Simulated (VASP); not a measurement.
# TiGa3Se2 (P6/mmm) in VASP: a series of runs

Runs on TiGa3Se2. Level: PBE. Tasks: relaxation of cell and atoms, single point.

Everything below comes from runs of VASP 6.6.1. Logs are shortened: lines on timing, memory, paths and dates and some standing lists are left out, and cuts for length are marked.

### Step 1. The cell of the first run

It takes space group P6/mmm (No. 191, hexagonal). Conventional cell: a = 4.305 Å, b = 4.305 Å, c = 7.641 Å, α = 90.00°, β = 90.00°, γ = 120.00°. Within 2.5 Å of Ti (site symmetry 6/mmm) lie 2 Se at 1.82 Å and 6 Ga at 2.49 Å. Within 3.3 Å of Ga (site symmetry -6m2) lie 3 Ti at 2.49 Å and 3 Ga at 2.49 Å and 6 Se at 3.08 Å. Ga (site symmetry 6/mmm) has 2 Se at 2.00 Å within 2.6 Å. Within 2.4 Å of Se (site symmetry 6mm) lie 1 Ti at 1.82 Å and 1 Ga at 2.00 Å.

The cell was generated, and may not be a known phase.

### Step 2. Relaxation of cell and atoms, PBE, collinear spin

File INCAR:

```
SYSTEM = TiGa3Se2
PREC = Accurate
ENCUT = 500
EDIFF = 1E-7
ISMEAR = 0
SIGMA = 0.2
LREAL = .FALSE.
LASPH = .TRUE.
NELM = 200
ALGO = Normal
ISIF = 3
LWAVE = .FALSE.
LCHARG = .FALSE.
ISPIN = 2
MAGMOM = 1 0 0 0 0 0
LORBIT = 11
LMAXMIX = 4
GGA = PE
IBRION = 2
NSW = 36
EDIFFG = -0.08
GGA_COMPAT = .FALSE.
NELMIN = 4
```

File KPOINTS:

```
regular mesh
0
G
  4 4 2
  0 0 0
```

File POSCAR:

```
TiGa3Se2
1.0
    4.3047398600      0.0000000000      0.0000000000
   -2.1523699300      3.7280140800      0.0000000000
    0.0000000000      0.0000000000      7.6412843300
Ti Ga Se
1 3 2
Direct
    0.0000000000      0.0000000000      0.5000000000
    0.3333333300      0.6666666700      0.5000000000
    0.6666666700      0.3333333300      0.5000000000
    0.0000000000      0.0000000000      0.0000000000
    0.0000000000      0.0000000000      0.2612870600
    0.0000000000      0.0000000000      0.7387129400
```

Potentials or basis: VASP PAW PBE potentials, release 64 (Ti_sv, Ga_d, Se).

Run with:

```bash
> cat potpaw_PBE.64/Ti_sv/POTCAR potpaw_PBE.64/Ga_d/POTCAR potpaw_PBE.64/Se/POTCAR > POTCAR
> mpirun -np 1 vasp_std > vasp.out
```

OUTCAR:

```text
SYSTEM = TiGa3Se2
   PREC = Accurate
   ENCUT = 500
   EDIFF = 1E-7
   ISMEAR = 0
   LREAL = .FALSE.
   LASPH = .TRUE.
   NELM = 200
   ISIF = 3
   ISPIN = 2
   LORBIT = 11
   GGA = PE
   IBRION = 2
   NSW = 36
   EDIFFG = -0.08
   NELMIN = 4

 ion  position               nearest neighbor table
   1  0.000  0.000  0.500-   5 1.82   6 1.82   2 2.49   3 2.49   3 2.49   2 2.49   3 2.49   2 2.49

   2  0.333  0.667  0.500-   1 2.49   3 2.49   3 2.49   1 2.49   1 2.49   3 2.49
   3  0.667  0.333  0.500-   1 2.49   2 2.49   2 2.49   1 2.49   1 2.49   2 2.49
   4  0.000  0.000  0.000-   5 2.00   6 2.00
   5  0.000  0.000  0.261-   1 1.82   4 2.00
   6  0.000  0.000  0.739-   1 1.82   4 2.00

  LATTYP: Found a hexagonal cell.
 ALAT       =     4.3047398600
 C/A-ratio  =     1.7750862023

  Lattice vectors:

 A1 = (   4.3047398600,   0.0000000000,   0.0000000000)
 A2 = (  -2.1523699300,   3.7280140800,   0.0000000000)
 A3 = (   0.0000000000,   0.0000000000,   7.6412843300)

Analysis of symmetry for initial positions (statically):
=====================================================================
 Subroutine PRICEL returns:
 Original cell was already a primitive cell.

 Routine SETGRP: Setting up the symmetry group for a
 hexagonal supercell.

 Subroutine GETGRP returns: Found 24 space group operations
 (whereof 24 operations were pure point group operations)
 out of a pool of 24 trial point group operations.

The static configuration has the point symmetry D_6h.

Analysis of symmetry for dynamics (positions and initial velocities):
=====================================================================
 Subroutine PRICEL returns:
 Original cell was already a primitive cell.

 Routine SETGRP: Setting up the symmetry group for a
 hexagonal supercell.

 Subroutine GETGRP returns: Found 24 space group operations
 (whereof 24 operations were pure point group operations)
 out of a pool of 24 trial point group operations.

The dynamic configuration has the point symmetry D_6h.

Analysis of structural, dynamic, and magnetic symmetry:
=====================================================================
 Subroutine PRICEL returns:
 Original cell was already a primitive cell.

 Routine SETGRP: Setting up the symmetry group for a
 hexagonal supercell.

 Subroutine GETGRP returns: Found 24 space group operations
 (whereof 24 operations were pure point group operations)
 out of a pool of 24 trial point group operations.

The overall configuration has the point symmetry D_6h.

 Subroutine INISYM returns: Found 24 space group operations
 (whereof 24 operations are pure point group operations),
 and found     1 'primitive' translations

----------------------------------------------------------------------------------------

                                     Primitive cell

  volume of cell :     122.6283

  direct lattice vectors                    reciprocal lattice vectors
     4.304739860  0.000000000  0.000000000     0.232302075  0.134119665  0.000000000
    -2.152369930  3.728014080  0.000000000     0.000000000  0.268239330  0.000000000
     0.000000000  0.000000000  7.641284330     0.000000000  0.000000000  0.130868053

  length of vectors
     4.304739860  4.304739864  7.641284330     0.268239331  0.268239330  0.130868053

  position of ions in fractional coordinates (direct lattice)
     0.000000000  0.000000000  0.500000000
     0.333333330  0.666666670  0.500000000
     0.666666670  0.333333330  0.500000000
     0.000000000  0.000000000  0.000000000
     0.000000000  0.000000000  0.261287060
     0.000000000  0.000000000  0.738712940

  ion indices of the primitive-cell ions
   primitive index   ion index
                 1           1
                 2           2
                 3           3
                 4           4
                 5           5
                 6           6

----------------------------------------------------------------------------------------

 KPOINTS: regular mesh

Automatic generation of k-mesh.
 Grid dimensions read from file:
 generate k-points for:    4    4    2

 Generating k-lattice:

  Cartesian coordinates                     Fractional coordinates (reciprocal lattice)
     0.058075519  0.033529916  0.000000000     0.250000000  0.000000000  0.000000000
     0.000000000  0.067059833  0.000000000     0.000000000  0.250000000  0.000000000
     0.000000000  0.000000000  0.065434026     0.000000000  0.000000000  0.500000000

  Length of vectors
     0.067059833  0.067059833  0.065434026

  Shift w.r.t. Gamma in fractional coordinates (k-lattice)
     0.000000000  0.000000000  0.000000000

 Subroutine IBZKPT returns following result:
 ===========================================

 Found      8 irreducible k-points:

 Following reciprocal coordinates:
            Coordinates               Weight
  0.000000  0.000000  0.000000      1.000000
  0.250000  0.000000  0.000000      6.000000
  0.500000  0.000000  0.000000      3.000000
  0.250000  0.250000  0.000000      6.000000
  0.000000  0.000000  0.500000      1.000000
  0.250000  0.000000  0.500000      6.000000
  0.500000  0.000000  0.500000      3.000000
  0.250000  0.250000  0.500000      6.000000
   k-points           NKPTS =      8   k-points in BZ     NKDIM =      8   number of bands    NBANDS=     38
   number of dos      NEDOS =    301   number of ions     NIONS =      6
   total plane-waves  NPLWV =  57344
   dimension x,y,z NGX =    32 NGY =   32 NGZ =   56
   dimension x,y,z NGXF=    64 NGYF=   64 NGZF=  112
   ions per type =               1   3   2
   NGX,Y,Z   is equivalent  to a cutoff of  12.36, 12.36, 12.18 a.u.
   NGXF,Y,Z  is equivalent  to a cutoff of  24.72, 24.72, 24.37 a.u.
 SYSTEM =  TiGa3Se2
   PREC   = accura    normal or accurate (medium, high low for compatibility)
   ISTART =      0    job   : 0-new  1-cont  2-samecut
   ICHARG =      2    charge: 1-file 2-atom 10-const
   ISPIN  =      2    spin polarized calculation?
   LNONCOLLINEAR =      F non collinear calculations
   LSORBIT =      F    spin-orbit coupling
   LASPH  =      T    aspherical Exc in radial PAW
   ENCUT  =  500.0 eV  36.75 Ry    6.06 a.u.   7.85  7.85 13.93*2*pi/ulx,y,z
   NELM   =    200;   NELMIN=  4; NELMDL= -5     # of ELM steps
   EDIFF  = 0.1E-06   stopping-criterion for ELM
   LREAL  =      F    real-space projection
   EDIFFG = -.8E-01   stopping-criterion for IOM
   NSW    =     36    number of steps for IOM
   IBRION =      2    ionic relax: 0-MD 1-quasi-New 2-CG
   NFREE  =      1    steps in history (QN), initial steepest desc. (CG)
   ISIF   =      3    stress and relaxation
   ISYM   =      2    0-nonsym 1-usesym 2-fastsym
   POTIM  = 0.5000    time-step for ionic-motion
   TEBEG  =    0.0;   TEEND  =   0.0 temperature during run
   PSTRESS=    0.0 pullay stress
   NELECT =      63.0000    total number of electrons
   NUPDOWN=      -1.0000    fix difference up-down
   EMIN   =  10.00;   EMAX   =-10.00  energy-range for DOS
   EFERMI =   0.00;   METHOD = LEGACY
   ISMEAR =     0;   SIGMA  =   0.20  broadening in eV -4-tet -1-fermi 0-gaus
   EFERMI_NEDOS =   21; number of points for ismear=-14 and -15
   IALGO  =     38    algorithm
   IMIX   =      4    mixing-type and parameters
     AMIX     =   0.40;   BMIX     =  1.00
     AMIX_MAG =   1.60;   BMIX_MAG =  1.00
  volume/ion in A,a.u.               =      20.44       137.92
  Fermi-wavevector in a.u.,A,eV,Ry     =   1.311167  2.477747 23.390584  1.719159
  Thomas-Fermi vector in A             =   2.441647
   LORBIT       =     11    0 simple, 1 ext, 2 COOP (PROOUT), +10 PAW based schemes
   GGA     = PE    functional components
   LHFCALC =     F    Hartree Fock is set to
   AEXX    =    0.0000 exact exchange contribution
   IVDW    =     0    specifies the selected vdW correction
   LEPSILON=     F    determine dielectric tensor
   LRPA    =     F    only Hartree local field effects (RPA)
 conjugate gradient relaxation of ions
 spin polarized calculation
 Gauss-broadening in eV      SIGMA  =   0.20
  energy-cutoff  :      500.00
  volume of cell :      122.63
 maximum number of plane-waves:      3120
 NGX is ok and might be reduce to    32

--------------------------------------- Ionic step        1  -------------------------------------------

 number of electron      63.0000021 magnetization       0.0483279

 number of electron      63.0000021 magnetization      -0.0001625

 Free energy of the ion-electron system (eV)
  ---------------------------------------------------
  ext. energy  EPLUGINS =         0.00000000
  ---------------------------------------------------
  free energy    TOTEN  =       -11.96150555 eV

  energy without entropy =      -11.88055947  energy(sigma->0) =      -11.92103251

 E-fermi :   5.9114     XC(G=0):  -9.8368

 val. band max:        5.6999847405   @ k =   0.2500   0.2500   0.5000
 cond. band min:       5.9356105822   @ k =   0.2500   0.0000   0.0000
 fundamental gap:      0.2356258418
 Fermi energy:         5.9114495550

 spin component 1

 k-point     1 :       0.0000    0.0000    0.0000
  band No.  band energies     occupation
      1     -50.4361      1.00000
      2     -28.5382      1.00000
      3     -26.5268      1.00000
      4     -26.5268      1.00000
      5     -12.1534      1.00000
      6     -10.7899      1.00000
[... 687 lines left out ...]
--------------------------------------- Ionic step        2  -------------------------------------------

 number of electron      62.9999866 magnetization       0.0280981

 number of electron      62.9999868 magnetization      -0.0153046

 E-fermi :  -0.5987     XC(G=0):  -6.6678

 val. band max:       -0.6023989827   @ k =   0.2500   0.2500   0.5000
 cond. band min:      -0.5973284704   @ k =   0.2500   0.0000   0.0000
 fundamental gap:      0.0050705123
 Fermi energy:        -0.5986717646

 spin component 1

 k-point     1 :       0.0000    0.0000    0.0000
  band No.  band energies     occupation
      1     -58.0901      1.00000
      2     -34.6577      1.00000
      3     -34.2842      1.00000
      4     -34.2842      1.00000
      5     -15.6498      1.00000
      6     -15.6498      1.00000
[... 723 lines left out ...]
  FREE ENERGIE OF THE ION-ELECTRON SYSTEM (eV)
  ---------------------------------------------------
  free  energy   TOTEN  =       -21.6131529017 eV

  energy  without entropy=      -21.5015532204  energy(sigma->0) =      -21.55735306

[... ionic steps 4 to 17 ...]

--------------------------------------- Ionic step       18  -------------------------------------------

 number of electron      63.0000103 magnetization       0.0002556

 number of electron      63.0000103 magnetization      -0.0000909

------------------------ aborting loop because EDIFF is reached ----------------------------------------

  FORCE on cell =-STRESS in cart. coord.  units (eV):
  Direction    XX          YY          ZZ          XY          YZ          ZX
  --------------------------------------------------------------------------------------
  -------------------------------------------------------------------------------------
  Total       -0.8084750     -0.8084750     -3.5220768      0.0000000      0.0000000     -0.0000000
  in kB       -6.2904764     -6.2904764    -27.4041129      0.0000000      0.0000000     -0.0000000
  external PRESSURE =     -13.3283552 kB  Pullay stress =       0.0000000 kB
[... 69 lines left out ...]
--------------------------------------- Ionic step       20  -------------------------------------------

 number of electron      63.0000121 magnetization       0.0000081

 number of electron      63.0000121 magnetization      -0.0000768

 Free energy of the ion-electron system (eV)
  ---------------------------------------------------
  ext. energy  EPLUGINS =         0.00000000
  ---------------------------------------------------
  free energy    TOTEN  =       -23.94290582 eV

  energy without entropy =      -23.86153992  energy(sigma->0) =      -23.90222287

 E-fermi :   1.5667     XC(G=0):  -7.7085

 val. band max:        1.5660296767   @ k =   0.2500   0.2500   0.0000
 cond. band min:       1.5754858900   @ k =   0.2500   0.2500   0.5000
 fundamental gap:      0.0094562134
 Fermi energy:         1.5667359023

 spin component 1

 k-point     1 :       0.0000    0.0000    0.0000
  band No.  band energies     occupation
      1     -55.4690      1.00000
      2     -31.7918      1.00000
      3     -31.7879      1.00000
      4     -31.7879      1.00000
      5     -13.7384      1.00000
      6     -13.7384      1.00000
[... 681 lines left out ...]
  FREE ENERGIE OF THE ION-ELECTRON SYSTEM (eV)
  ---------------------------------------------------
  free  energy   TOTEN  =       -23.9429058198 eV

  energy  without entropy=      -23.8615399213  energy(sigma->0) =      -23.90222287

 reached required accuracy - stopping structural energy minimisation

 total charge

# of ion       s       p       d       tot
------------------------------------------
    1        2.200   6.151   1.986  10.336
    2        1.011   0.595   9.948  11.553
    3        1.011   0.595   9.948  11.553
    4        1.231   0.215   9.935  11.381
    5        1.472   2.327   0.016   3.816
    6        1.472   2.327   0.016   3.816
--------------------------------------------------
tot          8.397  12.210  31.848  52.456

 magnetization (x)

# of ion       s       p       d       tot
------------------------------------------
    1       -0.000   0.000  -0.000  -0.000
    2       -0.000  -0.000  -0.000  -0.000
    3       -0.000  -0.000  -0.000  -0.000
    4        0.000  -0.000  -0.000  -0.000
    5       -0.000  -0.000   0.000  -0.000
    6       -0.000  -0.000   0.000  -0.000
--------------------------------------------------
tot         -0.000  -0.000  -0.000  -0.000
```

Wall time 25 min (1 thread of Oxide Virtual Turin-like, shared host); peak memory 0.28 GiB.

Results:

| Property | Result |
| --- | --- |
| Free energy | -23.9429 eV |
| Relaxed volume | 33.53 Å³/atom |
| Relaxed cell | a = 4.739 Å, b = 4.739 Å, c = 10.344 Å, α = 90.00°, β = 90.00°, γ = 120.00° |
| Space group after relaxing (to 0.1 Å) | P6/mmm (No. 191) |
| Energy gained by relaxing | 1996.9 meV/atom |
| Ionic steps | 20 |
| Pressure after relaxing | 0.1 GPa |
| Largest force after relaxing | 0.006 eV/Å |
| Net moment | 0.00 μB per cell |
| Valence electrons inside the program's atomic spheres | Ti 10.34; Ga 11.55, 11.38 (each value once); Se 3.82 |

Forces in eV/Å, atoms in the order of the input:
```
Ti   0.000  0.000  0.000
Ga   0.000  0.000  0.000
Ga   0.000  0.000  0.000
Ga   0.000  0.000  0.000
Se   0.000  0.000 -0.006
Se   0.000  0.000  0.006
```

Stress tensor (GPa, compression positive):
```
-0.10  0.00  0.00
 0.00 -0.10  0.00
 0.00  0.00  0.37
```

Step by step:
```
step  energy change (eV)  largest force (eV/Å)  pressure (GPa)  volume (Å³)
   1              0.0000               13.6738           53.11       122.63
   2             -6.1293                1.7685           -9.59       265.24
   3             -9.6516                3.3228            3.07       180.16
   4             -9.6613                3.4367            3.33       178.93
   5             -9.9500                0.5602           -2.22       196.03
   6            -10.0173                0.7760           -0.88       189.43
   7            -10.4213                1.5415           -0.95       190.42
   8            -10.6822                1.5080            2.32       191.15
   9            -10.8171                2.3519           -0.10       191.21
  10            -10.8392                2.0471            1.09       191.28
  11            -10.8671                2.2454            0.50       191.30
  12            -11.0097                1.8307            0.76       192.39
  13            -11.0133                0.0604            1.94       194.74
  14            -11.0794                1.2154            1.21       193.45
  15            -11.2853                0.8805            0.36       195.24
  16            -11.5724                0.8848           -0.51       199.33
  17            -11.8842                0.9981           -1.56       206.91
  18            -11.8822                1.0573           -1.33       205.92
  19            -11.9659                0.4416           -0.53       203.01
  20            -11.9814                0.0061            0.06       201.20
```

Final structure:
```cif
data_structure
_symmetry_space_group_name_H-M 'P 1'
_symmetry_Int_Tables_number 1
_cell_length_a 4.7392
_cell_length_b 4.7392
_cell_length_c 10.3441
_cell_angle_alpha 90.000
_cell_angle_beta 90.000
_cell_angle_gamma 120.000
_cell_volume 201.20
loop_
_atom_site_label
_atom_site_type_symbol
_atom_site_fract_x
_atom_site_fract_y
_atom_site_fract_z
_atom_site_occupancy
Ti1 Ti 0.00000 0.00000 0.50000 1
Ga1 Ga 0.33333 0.66667 0.50000 1
Ga2 Ga 0.66667 0.33333 0.50000 1
Ga3 Ga 0.00000 0.00000 0.00000 1
Se1 Se 0.00000 0.00000 0.27168 1
Se2 Se 0.00000 0.00000 0.72832 1
```

Levels at points of the mesh, in eV from the Fermi level:
Spin up:
```tsv
k point	band 28	band 29	band 30	band 31	band 32	band 33	band 34	band 35	band 36	band 37
(0.00, 0.00, 0.00)	-1.79	-1.79	-1.44	-1.44	-1.03	0.26	1.68	1.68	2.48	2.48
(0.50, 0.00, 0.00)	-2.00	-1.94	-1.79	-0.70	-0.22	0.17	0.80	1.03	1.60	2.07
(0.00, 0.00, 0.50)	-1.83	-1.63	-1.38	-1.38	-1.03	1.02	1.46	1.46	2.28	3.12
(0.50, 0.00, 0.50)	-2.05	-1.51	-0.77	-0.71	-0.08	-0.07	0.17	1.26	1.82	2.21
```
Spin down:
```
           k point  band 30  band 31  band 32  band 33  band 34  band 35
(0.00, 0.00, 0.00)    -1.44    -1.44    -1.03     0.26     1.68     1.68
(0.50, 0.00, 0.00)    -1.79    -0.70    -0.22     0.17     0.80     1.03
(0.00, 0.00, 0.50)    -1.38    -1.38    -1.03     1.02     1.46     1.46
(0.50, 0.00, 0.50)    -0.77    -0.71    -0.08    -0.07     0.17     1.26
```

Caveat: the k points lie up to 0.38 Å⁻¹ apart in the final cell; the volume moved by over 15 % at a fixed basis, so the end points are rough.

[end of part 1 of 2]
